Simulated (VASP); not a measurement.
# SnO2 (P4_2/mnm) in VASP: single point with PBE

Aim: the single point of SnO2 with PBE.

Everything below comes from runs of VASP 6.6.1. Logs are shortened: lines on timing, memory, paths and dates and some standing lists are left out, and cuts for length are marked.

## Step 1: The cell of the first run

Symmetry: P4_2/mnm, No. 136, tetragonal system. Conventional cell: a = 4.827 Å, b = 4.827 Å, c = 3.238 Å, α = 90.00°, β = 90.00°, γ = 90.00°. Sn (site symmetry mmm) has 6 O at 2.09 Å within 2.8 Å. O (site symmetry m2m) has 3 Sn at 2.09 Å and 1 O at 2.64 Å within 2.8 Å.

## Step 2: Single point, PBE

Input file INCAR:

```
SYSTEM = SnO2
PREC = Accurate
ENCUT = 600
EDIFF = 1E-6
ISMEAR = 0
SIGMA = 0.02
LREAL = .False.
LASPH = .True.
NELM = 120
ALGO = Normal
ISIF = 2
LWAVE = .False.
LCHARG = .True.
GGA = PE
LELF = .True.
LVHAR = .True.
NBANDS = 35
GGA_COMPAT = .False.
```

Input file KPOINTS:

```
regular mesh
0
Gamma
  6 6 8
  0 0 0
```

Input file POSCAR:

```
SnO2
1.0
    4.8274534397      0.0000000000      0.0000000000
    0.0000000000      4.8274534397      0.0000000000
    0.0000000000      0.0000000000      3.2379292922
Sn O
2 4
Direct
    0.0000000000      0.0000000000      0.0000000000
    0.5000000000      0.5000000000      0.5000000000
    0.3065971557      0.3065971557      0.0000000000
    0.6934028443      0.6934028443      0.0000000000
    0.1934028443      0.8065971557      0.5000000000
    0.8065971557      0.1934028443      0.5000000000
```

Potentials or basis: VASP PAW PBE potentials, release 64 (Sn_d, O).

The run is started by

```bash
$ cat potpaw_PBE.64/Sn_d/POTCAR potpaw_PBE.64/O/POTCAR > POTCAR
$ mpirun -np 1 vasp_std > vasp.out
```

OUTCAR:

```text
SYSTEM = SnO2
   PREC = Accurate
   ENCUT = 600
   EDIFF = 1E-6
   ISMEAR = 0
   LREAL = .False.
   LASPH = .True.
   NELM = 120
   ISIF = 2
   GGA = PE

 ion  position               nearest neighbor table
   1  0.000  0.000  0.000-   5 2.09   6 2.09   5 2.09   6 2.09   3 2.09   4 2.09
   2  0.500  0.500  0.500-   3 2.09   4 2.09   3 2.09   4 2.09   5 2.09   6 2.09
   3  0.307  0.307  0.000-   2 2.09   2 2.09   1 2.09
   4  0.693  0.693  0.000-   2 2.09   2 2.09   1 2.09
   5  0.193  0.807  0.500-   1 2.09   1 2.09   2 2.09
   6  0.807  0.193  0.500-   1 2.09   1 2.09   2 2.09

  LATTYP: Found a simple tetragonal cell.
 ALAT       =     4.8274534397
 C/A-ratio  =     0.6707323711

  Lattice vectors:

 A1 = (   4.8274534397,   0.0000000000,   0.0000000000)
 A2 = (   0.0000000000,   4.8274534397,   0.0000000000)
 A3 = (   0.0000000000,   0.0000000000,   3.2379292922)

Analysis of symmetry for initial positions (statically):
=====================================================================
 Subroutine PRICEL returns:
 Original cell was already a primitive cell.

 Routine SETGRP: Setting up the symmetry group for a
 simple tetragonal supercell.

 Subroutine GETGRP returns: Found 16 space group operations
 (whereof  8 operations were pure point group operations)
 out of a pool of 16 trial point group operations.

The static configuration has the point symmetry D_2h.
 The point group associated with its full space group is D_4h.

Analysis of symmetry for dynamics (positions and initial velocities):
=====================================================================
 Subroutine PRICEL returns:
 Original cell was already a primitive cell.

 Routine SETGRP: Setting up the symmetry group for a
 simple tetragonal supercell.

 Subroutine GETGRP returns: Found 16 space group operations
 (whereof  8 operations were pure point group operations)
 out of a pool of 16 trial point group operations.

The dynamic configuration has the point symmetry D_2h.
 The point group associated with its full space group is D_4h.

 Subroutine INISYM returns: Found 16 space group operations
 (whereof  8 operations are pure point group operations),
 and found     1 'primitive' translations

----------------------------------------------------------------------------------------

                                     Primitive cell

  volume of cell :      75.4577

  direct lattice vectors                    reciprocal lattice vectors
     4.827453440  0.000000000  0.000000000     0.207148554  0.000000000  0.000000000
     0.000000000  4.827453440  0.000000000     0.000000000  0.207148554  0.000000000
     0.000000000  0.000000000  3.237929292     0.000000000  0.000000000  0.308839357

  length of vectors
     4.827453440  4.827453440  3.237929292     0.207148554  0.207148554  0.308839357

  position of ions in fractional coordinates (direct lattice)
     0.000000000  0.000000000  0.000000000
     0.500000000  0.500000000  0.500000000
     0.306597156  0.306597156  0.000000000
     0.693402844  0.693402844  0.000000000
     0.193402844  0.806597156  0.500000000
     0.806597156  0.193402844  0.500000000

  ion indices of the primitive-cell ions
   primitive index   ion index
                 1           1
                 2           2
                 3           3
                 4           4
                 5           5
                 6           6

----------------------------------------------------------------------------------------

 KPOINTS: regular mesh

Automatic generation of k-mesh.
 Grid dimensions read from file:
 generate k-points for:    6    6    8

 Generating k-lattice:

  Cartesian coordinates                     Fractional coordinates (reciprocal lattice)
     0.034524759  0.000000000  0.000000000     0.166666667  0.000000000  0.000000000
     0.000000000  0.034524759  0.000000000     0.000000000  0.166666667  0.000000000
     0.000000000  0.000000000  0.038604920     0.000000000  0.000000000  0.125000000

  Length of vectors
     0.034524759  0.034524759  0.038604920

  Shift w.r.t. Gamma in fractional coordinates (k-lattice)
     0.000000000  0.000000000  0.000000000

 Subroutine IBZKPT returns following result:
 ===========================================

 Found     50 irreducible k-points:

 Following reciprocal coordinates:
            Coordinates               Weight
  0.000000  0.000000  0.000000      1.000000
  0.166667  0.000000  0.000000      4.000000
  0.333333  0.000000  0.000000      4.000000
  0.500000  0.000000  0.000000      2.000000
  0.166667  0.166667  0.000000      4.000000
  0.333333  0.166667  0.000000      8.000000
[... 16 lines left out ...]
  0.333333  0.000000  0.250000      8.000000
  0.500000  0.000000  0.250000      4.000000
 [... further k-points ...]
   k-points           NKPTS =     50   k-points in BZ     NKDIM =     50   number of bands    NBANDS=     35
   number of dos      NEDOS =    301   number of ions     NIONS =      6
   total plane-waves  NPLWV =  44800
   dimension x,y,z NGX =    40 NGY =   40 NGZ =   28
   dimension x,y,z NGXF=    80 NGYF=   80 NGZF=   56
   ions per type =               2   4
   NGX,Y,Z   is equivalent  to a cutoff of  13.78, 13.78, 14.38 a.u.
   NGXF,Y,Z  is equivalent  to a cutoff of  27.55, 27.55, 28.75 a.u.
 SYSTEM =  SnO2
   PREC   = accura    normal or accurate (medium, high low for compatibility)
   ISTART =      0    job   : 0-new  1-cont  2-samecut
   ICHARG =      2    charge: 1-file 2-atom 10-const
   ISPIN  =      1    spin polarized calculation?
   LNONCOLLINEAR =      F non collinear calculations
   LSORBIT =      F    spin-orbit coupling
   LASPH  =      T    aspherical Exc in radial PAW
   ENCUT  =  600.0 eV  44.10 Ry    6.64 a.u.   9.64  9.64  6.47*2*pi/ulx,y,z
   NELM   =    120;   NELMIN=  2; NELMDL= -5     # of ELM steps
   EDIFF  = 0.1E-05   stopping-criterion for ELM
   LREAL  =      F    real-space projection
   EDIFFG = 0.1E-04   stopping-criterion for IOM
   NSW    =      0    number of steps for IOM
   IBRION =     -1    ionic relax: 0-MD 1-quasi-New 2-CG
   NFREE  =      0    steps in history (QN), initial steepest desc. (CG)
   ISIF   =      2    stress and relaxation
   ISYM   =      2    0-nonsym 1-usesym 2-fastsym
   POTIM  = 0.5000    time-step for ionic-motion
   TEBEG  =    0.0;   TEEND  =   0.0 temperature during run
   PSTRESS=    0.0 pullay stress
   NELECT =      52.0000    total number of electrons
   NUPDOWN=      -1.0000    fix difference up-down
   EMIN   =  10.00;   EMAX   =-10.00  energy-range for DOS
   EFERMI =   0.00;   METHOD = LEGACY
   ISMEAR =     0;   SIGMA  =   0.02  broadening in eV -4-tet -1-fermi 0-gaus
   EFERMI_NEDOS =   21; number of points for ismear=-14 and -15
   IALGO  =     38    algorithm
   IMIX   =      4    mixing-type and parameters
     AMIX     =   0.40;   BMIX     =  1.00
     AMIX_MAG =   1.60;   BMIX_MAG =  1.00
  volume/ion in A,a.u.               =      12.58        84.87
  Fermi-wavevector in a.u.,A,eV,Ry     =   1.446022  2.732584 28.449487  2.090978
  Thomas-Fermi vector in A             =   2.564137
   LORBIT       =      0    0 simple, 1 ext, 2 COOP (PROOUT), +10 PAW based schemes
   GGA     = PE    functional components
   LHFCALC =     F    Hartree Fock is set to
   AEXX    =    0.0000 exact exchange contribution
   IVDW    =     0    specifies the selected vdW correction
   LEPSILON=     F    determine dielectric tensor
   LRPA    =     F    only Hartree local field effects (RPA)
 non-spin polarized calculation
 Gauss-broadening in eV      SIGMA  =   0.02
  energy-cutoff  :      600.00
  volume of cell :       75.46
 maximum number of plane-waves:      2557
 NGX is ok and might be reduce to    40

 number of electron      52.0000001 magnetization

 Free energy of the ion-electron system (eV)
  ---------------------------------------------------
  ext. energy  EPLUGINS =         0.00000000
  ---------------------------------------------------
  free energy    TOTEN  =       -37.32022525 eV

  energy without entropy =      -37.32022525  energy(sigma->0) =      -37.32022525

 E-fermi :   5.6692     XC(G=0): -10.9760

 val. band max:        5.5300265198   @ k =   0.0000   0.0000   0.0000
 cond. band min:       6.2007094048   @ k =   0.0000   0.0000   0.0000
 fundamental gap:      0.6706828850
 Fermi energy:         5.6691714273

 k-point     1 :       0.0000    0.0000    0.0000
  band No.  band energies     occupation
      1     -15.5047      2.00000
      2     -14.8404      2.00000
      3     -14.6468      2.00000
      4     -14.6194      2.00000
      5     -14.6194      2.00000
      6     -14.5536      2.00000
[... 27 lines left out ...]
     34      17.0115      0.00000
     35      17.7681      0.00000

 k-point     2 :       0.1667    0.0000    0.0000
  band No.  band energies     occupation
      1     -15.4672      2.00000
      2     -14.8823      2.00000
      3     -14.6460      2.00000
      4     -14.6180      2.00000
      5     -14.6179      2.00000
      6     -14.5821      2.00000
[... 27 lines left out ...]
     34      17.1139      0.00000
     35      17.7868      0.00000

 k-point     3 :       0.3333    0.0000    0.0000
  band No.  band energies     occupation
      1     -15.3592      2.00000
      2     -15.0153      2.00000
      3     -14.6433      2.00000
      4     -14.6201      2.00000
      5     -14.6149      2.00000
      6     -14.6148      2.00000
[... 27 lines left out ...]
     34      17.4768      0.00000
     35      17.7686      0.00000
[... 723 lines left out ...]
 k-point    23 :       0.3333    0.0000    0.2500
  band No.  band energies     occupation
      1     -15.2637      2.00000
      2     -15.1419      2.00000
      3     -14.8610      2.00000
      4     -14.6788      2.00000
      5     -14.5538      2.00000
      6     -14.5470      2.00000
[... 27 lines left out ...]
     34      17.4093      0.00000
     35      17.7551      0.00000

 k-point    24 :       0.5000    0.0000    0.2500
  band No.  band energies     occupation
      1     -15.2209      2.00000
      2     -15.2209      2.00000
      3     -14.7563      2.00000
      4     -14.7563      2.00000
      5     -14.5495      2.00000
      6     -14.5495      2.00000
[... 27 lines left out ...]
     34      17.5159      0.00000
     35      17.8005      0.00000

 [... further k-points ...]

------------------------ aborting loop because EDIFF is reached ----------------------------------------

  FORCE on cell =-STRESS in cart. coord.  units (eV):
  Direction    XX          YY          ZZ          XY          YZ          ZX
  --------------------------------------------------------------------------------------
  -------------------------------------------------------------------------------------
  Total        0.1661947      0.1661947      0.3049317      0.0000000      0.0000000      0.0000000
  in kB        3.5287779      3.5287779      6.4745508      0.0000000      0.0000000      0.0000000
  external PRESSURE =       4.5107022 kB  Pullay stress =       0.0000000 kB

 VOLUME and BASIS-vectors are now :
 -----------------------------------------------------------------------------
  energy-cutoff  :      600.00
  volume of cell :       75.46
      direct lattice vectors                 reciprocal lattice vectors
     4.827453440  0.000000000  0.000000000     0.207148554  0.000000000  0.000000000
     0.000000000  4.827453440  0.000000000     0.000000000  0.207148554  0.000000000
     0.000000000  0.000000000  3.237929292     0.000000000  0.000000000  0.308839357

 POSITION                                       TOTAL-FORCE (eV/Angst)
 -----------------------------------------------------------------------------------
      0.00000      0.00000      0.00000         0.000000      0.000000     -0.000000
      2.41373      2.41373      1.61896         0.000000      0.000000     -0.000000
      1.48008      1.48008      0.00000        -0.013498     -0.013498     -0.000000
      3.34737      3.34737      0.00000         0.013498      0.013498      0.000000
      0.93364      3.89381      1.61896         0.013498     -0.013498     -0.000000
      3.89381      0.93364      1.61896        -0.013498      0.013498      0.000000
 -----------------------------------------------------------------------------------
    total drift:                                0.000000      0.000000     -0.000000

  FREE ENERGIE OF THE ION-ELECTRON SYSTEM (eV)
  ---------------------------------------------------
  free  energy   TOTEN  =       -37.3202252492 eV

  energy  without entropy=      -37.3202252492  energy(sigma->0) =      -37.32022525
```

It took 2.5 min on 1 thread of Intel Xeon (Emerald Rapids), shared host; peak memory 0.28 GiB.

Results:

```
Free energy            : -37.3202 eV
Pressure               : 0.5 GPa
Largest force          : 0.019 eV/Å
Band gap on the k mesh : 0.67 eV
```

Forces on the atoms (eV/Å):
```
Sn   0.000  0.000  0.000
Sn   0.000  0.000  0.000
O   -0.013 -0.013  0.000
O    0.013  0.013  0.000
O    0.013 -0.013  0.000
O   -0.013  0.013  0.000
```

Levels at points of the mesh, in eV from the valence-band top:
| k point | band 22 | band 23 | band 24 | band 25 | band 26 | band 27 | band 28 | band 29 | band 30 | band 31 |
| --- | --- | --- | --- | --- | --- | --- | --- | --- | --- | --- |
| (0.00, 0.00, 0.00) | -1.26 | -1.26 | -0.74 | -0.74 | 0.00 | 0.67 | 5.69 | 6.06 | 6.06 | 10.12 |
| (0.50, 0.00, 0.00) | -1.90 | -1.21 | -1.21 | -0.61 | -0.61 | 3.88 | 3.88 | 6.81 | 6.81 | 10.40 |
| (0.50, 0.50, 0.00) | -1.87 | -1.33 | -1.33 | -0.85 | -0.85 | 4.27 | 4.27 | 7.15 | 7.15 | 10.48 |
| (0.00, 0.00, 0.50) | -2.57 | -1.53 | -1.53 | -1.18 | -1.18 | 5.59 | 5.59 | 9.36 | 9.36 | 10.31 |
| (0.50, 0.00, 0.50) | -1.66 | -1.02 | -1.02 | -0.75 | -0.75 | 5.85 | 5.85 | 7.61 | 7.61 | 10.58 |
| (0.50, 0.50, 0.50) | -2.43 | -0.92 | -0.92 | -0.78 | -0.78 | 4.35 | 4.35 | 8.61 | 8.61 | 10.57 |

Caveat: semilocal functionals underestimate gaps, and a narrow one can read as zero; spin-orbit coupling is left out, which moves the levels of the heavy elements.
